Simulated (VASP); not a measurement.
# CsI (Pm-3m) in VASP: settings compared, part 2 of 3

VASP 6.6.1. Earlier steps stand in the parts before.

## (3) Single point, revPBE+D4

This run uses another cell than the first one, of 47.62 Å³/atom, 0.980 times its volume.

INCAR

```
ALGO = Normal
EDIFF = 1E-6
ENCUT = 500
GGA = RE
GGA_COMPAT = F
ISIF = 2
ISMEAR = -1
IVDW = 13
LASPH = T
LCHARG = F
LREAL = F
LWAVE = F
NBANDS = 15
NELM = 120
PREC = Accurate
SIGMA = 0.05
```

KPOINTS

```
k-points
0
Gamma
  6 6 6
```

POSCAR

```
CsI
1.0
    4.5667000000      0.0000000000      0.0000000000
    0.0000000000      4.5667000000      0.0000000000
    0.0000000000      0.0000000000      4.5667000000
Cs I
1 1
Direct
    0.0000000000      0.0000000000      0.0000000000
    0.5000000000      0.5000000000      0.5000000000
```

Potentials or basis: VASP PAW PBE potentials, release 64 (Cs_sv, I).

Run with:

```sh
cat potpaw_PBE.64/Cs_sv/POTCAR potpaw_PBE.64/I/POTCAR > POTCAR
mpirun -np 1 vasp_std > vasp.out
```

OUTCAR:

```text
EDIFF = 1E-6
   ENCUT = 500
   GGA = RE
   ISIF = 2
   ISMEAR = -1
   IVDW = 13
   LASPH = T
   LREAL = F
   NELM = 120
   PREC = Accurate

 ion  position               nearest neighbor table
   1  0.000  0.000  0.000-
   2  0.500  0.500  0.500-

  LATTYP: Found a simple cubic cell.
 ALAT       =     4.5667000000

  Lattice vectors:

 A1 = (   4.5667000000,   0.0000000000,   0.0000000000)
 A2 = (   0.0000000000,   4.5667000000,   0.0000000000)
 A3 = (   0.0000000000,   0.0000000000,   4.5667000000)

Analysis of symmetry for initial positions (statically):
=====================================================================
 Subroutine PRICEL returns:
 Original cell was already a primitive cell.

 Routine SETGRP: Setting up the symmetry group for a
 simple cubic supercell.

 Subroutine GETGRP returns: Found 48 space group operations
 (whereof 48 operations were pure point group operations)
 out of a pool of 48 trial point group operations.

The static configuration has the point symmetry O_h .

Analysis of symmetry for dynamics (positions and initial velocities):
=====================================================================
 Subroutine PRICEL returns:
 Original cell was already a primitive cell.

 Routine SETGRP: Setting up the symmetry group for a
 simple cubic supercell.

 Subroutine GETGRP returns: Found 48 space group operations
 (whereof 48 operations were pure point group operations)
 out of a pool of 48 trial point group operations.

The dynamic configuration has the point symmetry O_h .

 Subroutine INISYM returns: Found 48 space group operations
 (whereof 48 operations are pure point group operations),
 and found     1 'primitive' translations

----------------------------------------------------------------------------------------

                                     Primitive cell

  volume of cell :      95.2374

[... 111 lines left out ...]
   IVDW    =    13    specifies the selected vdW correction
   LEPSILON=     F    determine dielectric tensor
   LRPA    =     F    only Hartree local field effects (RPA)
 non-spin polarized calculation
  energy-cutoff  :      500.00
  volume of cell :       95.24
 maximum number of plane-waves:      2469
 NGX is ok and might be reduce to    36
   NGX = 17   NGY = 17   NGZ = 17

 number of electron      16.0000003 magnetization

 Free energy of the ion-electron system (eV)
  ---------------------------------------------------
  ext. energy  EPLUGINS =         0.00000000
  ---------------------------------------------------
  free energy    TOTEN  =        -5.01018314 eV

  energy without entropy =       -5.01018314  energy(sigma->0) =       -5.01018314

 E-fermi :   2.0190     XC(G=0):  -7.5597

 val. band max:        0.9041292446   @ k =   0.5000   0.5000   0.0000
 cond. band min:       5.0038078397   @ k =   0.0000   0.0000   0.0000
 fundamental gap:      4.0996785951
 Fermi energy:         2.0189619013

 k-point     1 :       0.0000    0.0000    0.0000
  band No.  band energies     occupation
      1     -19.5159      2.00000
      2      -9.7201      2.00000
      3      -6.2262      2.00000
      4      -6.2262      2.00000
      5      -6.2262      2.00000
      6       0.8173      2.00000
      7       0.8173      2.00000
      8       0.8173      2.00000
      9       5.0038      0.00000
     10       5.2420      0.00000
     11       5.2420      0.00000
     12       8.7065      0.00000
     13       8.7065      0.00000
     14       8.7065      0.00000
[... 329 lines left out ...]
      2      -9.4483      2.00000
      3      -6.4662      2.00000
      4      -6.4662      2.00000
      5      -6.4662      2.00000
      6      -0.3748      2.00000
      7      -0.3748      2.00000
      8      -0.3748      2.00000
      9       8.2326      0.00000
     10       8.2326      0.00000
     11       8.2326      0.00000
     12       8.8395      0.00000
     13       8.8395      0.00000
     14       8.8395      0.00000
     15      10.6918      0.00000

------------------------ aborting loop because EDIFF is reached ----------------------------------------

  DFT-D4 for vdW energy calculation

  Edisp (eV):   -0.52866

  FORCE on cell =-STRESS in cart. coord.  units (eV):
  Direction    XX          YY          ZZ          XY          YZ          ZX
  --------------------------------------------------------------------------------------
  -------------------------------------------------------------------------------------
  Total       0.46388     0.46388     0.46388    -0.00000    -0.00000    -0.00000
  in kB       7.80381     7.80381     7.80381    -0.00000    -0.00000    -0.00000
  external pressure =        7.80 kB  Pullay stress =        0.00 kB

 VOLUME and BASIS-vectors are now :
 -----------------------------------------------------------------------------
  energy-cutoff  :      500.00
  volume of cell :       95.24
      direct lattice vectors                 reciprocal lattice vectors
     4.566700000  0.000000000  0.000000000     0.218976504  0.000000000  0.000000000
     0.000000000  4.566700000  0.000000000     0.000000000  0.218976504  0.000000000
     0.000000000  0.000000000  4.566700000     0.000000000  0.000000000  0.218976504

 POSITION                                       TOTAL-FORCE (eV/Angst)
 -----------------------------------------------------------------------------------
      0.00000      0.00000      0.00000         0.000000      0.000000      0.000000
      2.28335      2.28335      2.28335         0.000000      0.000000      0.000000
 -----------------------------------------------------------------------------------
    total drift:                               -0.000000      0.000000      0.000000

  FREE ENERGIE OF THE ION-ELECTRON SYSTEM (eV)
  ---------------------------------------------------
  free  energy   TOTEN  =        -5.5388381699 eV

  energy  without entropy=       -5.5388381699  energy(sigma->0) =       -5.53883817
```

OSZICAR:

```text
N       E                     dE             d eps       ncg     rms          rms(c)
DAV:   1     0.863360280160E+02    0.86336E+02   -0.59125E+03   600   0.844E+02
DAV:   2     0.190681283601E+01   -0.84429E+02   -0.78383E+02   839   0.144E+02
DAV:   3    -0.504012383708E+01   -0.69469E+01   -0.69255E+01   789   0.450E+01
DAV:   4    -0.513181670017E+01   -0.91693E-01   -0.91679E-01   774   0.630E+00
DAV:   5    -0.513292600839E+01   -0.11093E-02   -0.11093E-02   803   0.676E-01    0.179E+00
DAV:   6    -0.501838843163E+01    0.11454E+00   -0.99603E-02   768   0.158E+00    0.129E+00
DAV:   7    -0.500200528294E+01    0.16383E-01   -0.12133E-01   768   0.170E+00    0.704E-01
DAV:   8    -0.501031053315E+01   -0.83053E-02   -0.18754E-02   635   0.793E-01    0.179E-01
DAV:   9    -0.500997536364E+01    0.33517E-03   -0.41902E-04   817   0.119E-01    0.877E-02
DAV:  10    -0.501019913815E+01   -0.22377E-03   -0.84184E-04   642   0.169E-01    0.595E-02
DAV:  11    -0.501017985703E+01    0.19281E-04   -0.32348E-05   761   0.297E-02    0.199E-02
DAV:  12    -0.501018246048E+01   -0.26035E-05   -0.49793E-06   677   0.151E-02    0.410E-03
DAV:  13    -0.501018313786E+01   -0.67738E-06   -0.24305E-06   662   0.109E-02
   1 F= -.55388382E+01 E0= -.55388382E+01  d E =-.288253E-10
```

stdout:

```text
POSCAR found type information on POSCAR CsI
 POSCAR found :  2 types and       2 ions
 scaLAPACK will be used
 -----------------------------------------------------------------------------
|                                                                             |
|                                                                             |
|     You enforced a specific xc type in the INCAR file but a different       |
|     I HOPE YOU KNOW WHAT YOU ARE DOING!                                     |
|                                                                             |
 -----------------------------------------------------------------------------

 LDA part: xc-table for (Slater+PW92), standard interpolation
 POSCAR, INCAR and KPOINTS ok, starting setup
 FFT: planning ... GRIDC
 FFT: planning ... GRID_SOFT
 FFT: planning ... GRID
 WAVECAR not read
 entering main loop
```

Run time: 11 s. Hardware: 1 thread of Intel Xeon 6975P-C (Granite Rapids), shared host; peak memory 0.21 GiB.

Results:

- Free energy: -5.5388 eV
- Pressure: 0.8 GPa
- Band gap on the k mesh: 4.10 eV, indirect (least direct gap 4.19 eV)
- Dispersion energy per atom: -0.264 eV

Caveat: the PAW data sets were made with another functional, which shifts forces and pressure a little; spin-orbit coupling is left out, which moves the levels of the heavy elements.

(Continued in part 3 of 3.)
